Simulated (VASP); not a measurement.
NaF: elastic constants with LDA

Crystal: NaF.

```
Na F
1.0
     0.00000    2.22866    2.22866
     2.22866    0.00000    2.22866
     2.22866    2.22866    0.00000
Na F
1 1
Cartesian
  0.0000 0.0000 0.0000
  2.2287 2.2287 2.2287
```

```json
{
  "Program": "VASP 6.6.1",
  "Task": "elastic constants",
  "Functional": "LDA",
  "Potentials or basis": "VASP PAW LDA potentials, release 64 (Na_pv, F)",
  "Cutoff": "600 eV",
  "k mesh": "10 × 10 × 10",
  "Occupations": "gaussian, width 0.01 eV",
  "Spin": "no spin polarisation",
  "Dipole correction": "no",
  "Ions in elastic constants": "relaxed",
  "Further INCAR settings": "ALGO = Normal; EDIFF = 1e-08; IBRION = 6; POTIM = 0.015; NSW = 1; ISIF = 3"
}
```

```
Elastic constants C11, C12, C44                         : 157, 27, 28 GPa
Voigt bulk modulus                                      : 70 GPa
Highest phonon frequency at Γ, LO-TO splitting left out : 299 cm⁻¹
```

Phonon frequencies in cm⁻¹ (negative: imaginary):
```csv
q point,frequencies
"(0.000, 0.000, 0.000)",0 0 0 299 299 299
```

Elastic tensor in Voigt notation (GPa, in the Cartesian axes of the cell as first typed):
```
157  27  27   0   0   0
 27 157  27   0   0   0
 27  27 157   0   0   0
  0   0   0  28   0   0
  0   0   0   0  28   0
  0   0   0   0   0  28
```

Clamped-ion elastic tensor (GPa):
```
157  27  27   0   0   0
 27 157  27   0   0   0
 27  27 157   0   0   0
  0   0   0  28   0   0
  0   0   0   0  28   0
  0   0   0   0   0  28
```

Run time: 10 min on 1 thread of Oxide Virtual Turin-like Processor (shared host), peak memory 0.23 GiB.

Pressure term: the cell is under a pressure of 1.9 GPa, the mean of the first three numbers on the first "in kB" line of OUTCAR. VASP's IBRION = 6 tables leave the pressure out of the nine constants of the upper-left block (C11, C12, …, C33). This is a convention, and it matters only for a stressed cell: the moduli and the test of stability need the slopes of stress against strain, which include it. So 1.9 GPa was added to those nine, and the others, such as C44, are unchanged. That makes C11 157 GPa in place of 156, and the Voigt bulk modulus 70 GPa in place of 68.

Caveat: the cell is under stress, which shifts elastic constants.
